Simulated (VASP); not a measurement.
# SrNbB2 (P-6m2) in VASP: relaxation of cell and atoms with PBE

Aim: the relaxation of cell and atoms of SrNbB2 with PBE.

Program: VASP 6.6.1. These are calculated values, not measurements. Logs are shortened: lines on timing, memory, paths and dates and some standing lists are left out, and cuts for length are marked.

## Step 1: The cell of the first run

The structure is hexagonal, space group P-6m2 (No. 187). The conventional cell has a = 4.305 Å, b = 4.305 Å, c = 4.756 Å, α = 90.00°, β = 90.00°, γ = 120.00°. Sr (site symmetry -6m2) has 6 B at 2.49 Å within 3.3 Å. Within 3.1 Å of Nb (site symmetry -6m2) lie 2 B at 2.38 Å. Within 3.1 Å of B (site symmetry -6m2) lie 2 Nb at 2.38 Å and 3 Sr at 2.49 Å and 3 B at 2.49 Å. B (site symmetry -6m2) has 3 Sr at 2.49 Å and 3 B at 2.49 Å within 3.3 Å.

The cell was generated, and may not be a known phase.

## Step 2: Relaxation of cell and atoms, PBE

The input, INCAR:

```
SYSTEM = SrNbB2
ALGO     = Normal         ! electronic algorithm
EDIFF    = 1E-7           ! SCF threshold, eV
EDIFFG   = -0.04          ! ionic threshold
ENCUT    = 500            ! plane-wave cutoff, eV
GGA      = PE             ! functional
GGA_COMPAT= .FALSE.      
IBRION   = 2              ! ionic algorithm
ISIF     = 3              ! what is computed and relaxed
ISMEAR   = 0              ! smearing method
LASPH    = .TRUE.         ! aspherical terms in the spheres
LCHARG   = .FALSE.        ! write CHGCAR
LREAL    = .FALSE.        ! projectors in reciprocal space
LWAVE    = .FALSE.        ! write WAVECAR
NELM     = 120            ! most SCF steps
NELMIN   = 4            
NSW      = 90             ! ionic steps
PREC     = Accurate       ! precision mode
SIGMA    = 0.1            ! smearing width, eV
```

The input, KPOINTS:

```
k-points
0
G
  6 6 4
  0 0 0
```

The input, POSCAR:

```
SrNbB2
1.0
    4.3054875300      0.0000000000      0.0000000000
   -2.1527437600      3.7286615700      0.0000000000
    0.0000000000      0.0000000000      4.7558078300
Sr Nb B
1 1 2
Direct
    0.6666666700      0.3333333300      0.0000000000
    0.0000000000      0.0000000000      0.5000000000
    0.0000000000      0.0000000000      0.0000000000
    0.3333333300      0.6666666700      0.0000000000
```

Potentials or basis: VASP PAW PBE potentials, release 64 (Sr_sv, Nb_sv, B).

On the command line:

```console
> cat potpaw_PBE.64/Sr_sv/POTCAR potpaw_PBE.64/Nb_sv/POTCAR potpaw_PBE.64/B/POTCAR > POTCAR
> mpirun -np 1 vasp_std > vasp.out
```

OUTCAR:

```text
SYSTEM = SrNbB2
   EDIFF = 1E-7
   EDIFFG = -0.04
   ENCUT = 500
   GGA = PE
   IBRION = 2
   ISIF = 3
   ISMEAR = 0
   LASPH = .TRUE.
   LREAL = .FALSE.
   NELM = 120
   NELMIN = 4
   NSW = 90
   PREC = Accurate

 ion  position               nearest neighbor table
   1  0.667  0.333  0.000-   4 2.49   3 2.49   4 2.49   3 2.49   3 2.49   4 2.49   2 3.44   2 3.44
                             2 3.44   2 3.44   2 3.44   2 3.44
   2  0.000  0.000  0.500-   3 2.38   3 2.38   1 3.44   1 3.44   1 3.44   1 3.44   1 3.44   1 3.44

   3  0.000  0.000  0.000-   2 2.38   2 2.38   1 2.49   1 2.49   1 2.49
   4  0.333  0.667  0.000-   1 2.49   1 2.49   1 2.49

  LATTYP: Found a hexagonal cell.
 ALAT       =     4.3054875300
 C/A-ratio  =     1.1045921738

  Lattice vectors:

 A1 = (   4.3054875300,   0.0000000000,   0.0000000000)
 A2 = (  -2.1527437600,   3.7286615700,   0.0000000000)
 A3 = (   0.0000000000,   0.0000000000,   4.7558078300)

Analysis of symmetry for initial positions (statically):
=====================================================================
 Subroutine PRICEL returns:
 Original cell was already a primitive cell.

 Routine SETGRP: Setting up the symmetry group for a
 hexagonal supercell.

 Subroutine GETGRP returns: Found 12 space group operations
 (whereof 12 operations were pure point group operations)
 out of a pool of 24 trial point group operations.

The static configuration has the point symmetry D_3h.

Analysis of symmetry for dynamics (positions and initial velocities):
=====================================================================
 Subroutine PRICEL returns:
 Original cell was already a primitive cell.

 Routine SETGRP: Setting up the symmetry group for a
 hexagonal supercell.

 Subroutine GETGRP returns: Found 12 space group operations
 (whereof 12 operations were pure point group operations)
 out of a pool of 24 trial point group operations.

The dynamic configuration has the point symmetry D_3h.

 Subroutine INISYM returns: Found 12 space group operations
 (whereof 12 operations are pure point group operations),
 and found     1 'primitive' translations

----------------------------------------------------------------------------------------

                                     Primitive cell

  volume of cell :      76.3483

  direct lattice vectors                    reciprocal lattice vectors
     4.305487530  0.000000000  0.000000000     0.232261734  0.134096375  0.000000000
    -2.152743760  3.728661570  0.000000000     0.000000000  0.268192750  0.000000000
     0.000000000  0.000000000  4.755807830     0.000000000  0.000000000  0.210269219

  length of vectors
     4.305487530  4.305487522  4.755807830     0.268192749  0.268192750  0.210269219

[... 67 lines left out ...]
   ions per type =               1   1   2
   NGX,Y,Z   is equivalent  to a cutoff of  12.36, 12.36, 12.58 a.u.
   NGXF,Y,Z  is equivalent  to a cutoff of  24.71, 24.71, 25.17 a.u.
 SYSTEM =  SrNbB2
   PREC   = accura    normal or accurate (medium, high low for compatibility)
   ISTART =      0    job   : 0-new  1-cont  2-samecut
   ICHARG =      2    charge: 1-file 2-atom 10-const
   ISPIN  =      1    spin polarized calculation?
   LNONCOLLINEAR =      F non collinear calculations
   LSORBIT =      F    spin-orbit coupling
   LASPH  =      T    aspherical Exc in radial PAW
   ENCUT  =  500.0 eV  36.75 Ry    6.06 a.u.   7.85  7.85  8.67*2*pi/ulx,y,z
   NELM   =    120;   NELMIN=  4; NELMDL= -5     # of ELM steps
   EDIFF  = 0.1E-06   stopping-criterion for ELM
   LREAL  =      F    real-space projection
   EDIFFG = -.4E-01   stopping-criterion for IOM
   NSW    =     90    number of steps for IOM
   IBRION =      2    ionic relax: 0-MD 1-quasi-New 2-CG
   NFREE  =      1    steps in history (QN), initial steepest desc. (CG)
   ISIF   =      3    stress and relaxation
   ISYM   =      2    0-nonsym 1-usesym 2-fastsym
   POTIM  = 0.5000    time-step for ionic-motion
   TEBEG  =    0.0;   TEEND  =   0.0 temperature during run
   PSTRESS=    0.0 pullay stress
   NELECT =      29.0000    total number of electrons
   NUPDOWN=      -1.0000    fix difference up-down
   EMIN   =  10.00;   EMAX   =-10.00  energy-range for DOS
   EFERMI =   0.00;   METHOD = LEGACY
   ISMEAR =     0;   SIGMA  =   0.10  broadening in eV -4-tet -1-fermi 0-gaus
   EFERMI_NEDOS =   21; number of points for ismear=-14 and -15
   IALGO  =     38    algorithm
   IMIX   =      4    mixing-type and parameters
     AMIX     =   0.40;   BMIX     =  1.00
     AMIX_MAG =   1.60;   BMIX_MAG =  1.00
  volume/ion in A,a.u.               =      19.09       128.81
  Fermi-wavevector in a.u.,A,eV,Ry     =   1.185608  2.240473 19.125238  1.405665
  Thomas-Fermi vector in A             =   2.321798
   LORBIT       =      0    0 simple, 1 ext, 2 COOP (PROOUT), +10 PAW based schemes
   GGA     = PE    functional components
   LHFCALC =     F    Hartree Fock is set to
   AEXX    =    0.0000 exact exchange contribution
   IVDW    =     0    specifies the selected vdW correction
   LEPSILON=     F    determine dielectric tensor
   LRPA    =     F    only Hartree local field effects (RPA)
 conjugate gradient relaxation of ions
 non-spin polarized calculation
 Gauss-broadening in eV      SIGMA  =   0.10
  energy-cutoff  :      500.00
  volume of cell :       76.35
 maximum number of plane-waves:      1955
 NGX is ok and might be reduce to    32

--------------------------------------- Ionic step        1  -------------------------------------------

 number of electron      29.0000002 magnetization

 Free energy of the ion-electron system (eV)
  ---------------------------------------------------
  ext. energy  EPLUGINS =         0.00000000
  ---------------------------------------------------
  free energy    TOTEN  =       -18.06145528 eV

  energy without entropy =      -18.02982135  energy(sigma->0) =      -18.04563831

 E-fermi :   4.5135     XC(G=0): -10.0763

 val. band max:        4.5126030084   @ k =   0.5000  -0.0000   0.5000
 cond. band min:       4.5361837050   @ k =   0.1667   0.0000   0.2500
 fundamental gap:      0.0235806966
 Fermi energy:         4.5135148625

 k-point     1 :       0.0000    0.0000    0.0000
  band No.  band energies     occupation
      1     -50.9948      2.00000
      2     -29.3204      2.00000
      3     -27.0739      2.00000
      4     -27.0739      2.00000
      5     -26.8832      2.00000
      6     -11.7129      2.00000
[... 619 lines left out ...]
--------------------------------------- Ionic step        6  -------------------------------------------

 number of electron      29.0000003 magnetization

 Free energy of the ion-electron system (eV)
  ---------------------------------------------------
  ext. energy  EPLUGINS =         0.00000000
  ---------------------------------------------------
  free energy    TOTEN  =       -18.35480967 eV

  energy without entropy =      -18.32162387  energy(sigma->0) =      -18.33821677

 E-fermi :   4.1785     XC(G=0):  -9.8205

 val. band max:        4.1734049155   @ k =   0.1667   0.1667   0.0000
 cond. band min:       4.1875061399   @ k =   0.1667   0.0000   0.0000
 fundamental gap:      0.0141012245
 Fermi energy:         4.1784638307

 k-point     1 :       0.0000    0.0000    0.0000
  band No.  band energies     occupation
      1     -51.1171      2.00000
      2     -29.9791      2.00000
      3     -27.2499      2.00000
      4     -27.2499      2.00000
      5     -27.0439      2.00000
      6     -12.2396      2.00000
[... 461 lines left out ...]
  FREE ENERGIE OF THE ION-ELECTRON SYSTEM (eV)
  ---------------------------------------------------
  free  energy   TOTEN  =       -18.3548096725 eV

  energy  without entropy=      -18.3216238719  energy(sigma->0) =      -18.33821677

 reached required accuracy - stopping structural energy minimisation
```

OSZICAR:

```text
N       E                     dE             d eps       ncg     rms          rms(c)
DAV:   1     0.217040019055E+03    0.21704E+03   -0.14942E+04   764   0.146E+03
DAV:   2    -0.497062838373E+01   -0.22201E+03   -0.21847E+03   952   0.455E+02
DAV:   3    -0.238319289327E+02   -0.18861E+02   -0.18607E+02  1424   0.952E+01
DAV:   4    -0.247422180491E+02   -0.91029E+00   -0.89378E+00  1072   0.189E+01
[... 76 lines left out ...]
DAV:   8    -0.183548075937E+02   -0.45904E-05   -0.71970E-06  1192   0.182E-02    0.124E-02
DAV:   9    -0.183548102546E+02   -0.26609E-05   -0.17106E-06  1192   0.955E-03    0.319E-03
DAV:  10    -0.183548099017E+02    0.35286E-06   -0.90775E-08   494   0.250E-03    0.123E-03
DAV:  11    -0.183548097192E+02    0.18251E-06   -0.26114E-08   420   0.172E-03    0.871E-04
DAV:  12    -0.183548096725E+02    0.46763E-07   -0.13317E-08   420   0.125E-03
   6 F= -.18354810E+02 E0= -.18338217E+02  d E =-.122760E-01
```

Run time: 2.3 min. Hardware: 1 thread of Intel Xeon 8481C, shared host; peak memory 0.21 GiB.

Results:

```yaml
Free_energy: -18.3548 eV
Relaxed_volume: 20.23 Å³/atom
Relaxed_cell: a = 4.576 Å, b = 4.576 Å, c = 4.464 Å, α = 90.00°, β = 90.00°, γ = 120.00°
Space_group_after_relaxing_to_0.1_Å: P-6m2 (No. 187)
Energy_gained_by_relaxing: 73.3 meV/atom
Ionic_steps: 6
Pressure_after_relaxing: 0.0 GPa
Band_gap_on_the_k_mesh: zero (an odd number of electrons rules out a gap without spin polarisation)
```

The path:
| step | energy change (eV) | largest force (eV/Å) | pressure (GPa) | volume (Å³) |
| --- | --- | --- | --- | --- |
| 1 | 0.0000 | 0.0000 | 1.36 | 76.35 |
| 2 | -0.2534 | 0.0000 | 1.32 | 77.98 |
| 3 | -0.2812 | 0.0000 | 1.72 | 78.59 |
| 4 | -0.2811 | 0.0000 | 1.77 | 78.64 |
| 5 | -0.2926 | 0.0000 | -0.44 | 81.54 |
| 6 | -0.2934 | 0.0000 | -0.01 | 80.94 |

Final structure:
```cif
data_structure
_symmetry_space_group_name_H-M 'P 1'
_symmetry_Int_Tables_number 1
_cell_length_a 4.5758
_cell_length_b 4.5758
_cell_length_c 4.4635
_cell_angle_alpha 90.000
_cell_angle_beta 90.000
_cell_angle_gamma 120.000
_cell_volume 80.94
loop_
_atom_site_label
_atom_site_type_symbol
_atom_site_fract_x
_atom_site_fract_y
_atom_site_fract_z
_atom_site_occupancy
Sr1 Sr 0.66667 0.33333 0.00000 1
Nb1 Nb 0.00000 0.00000 0.50000 1
B1 B 0.00000 0.00000 0.00000 1
B2 B 0.33333 0.66667 0.00000 1
```

Caveat: the highest band is partly filled, so the run has too few bands; an odd number of electrons without spin polarisation forces a metal; a magnetic or distorted state may lie lower.
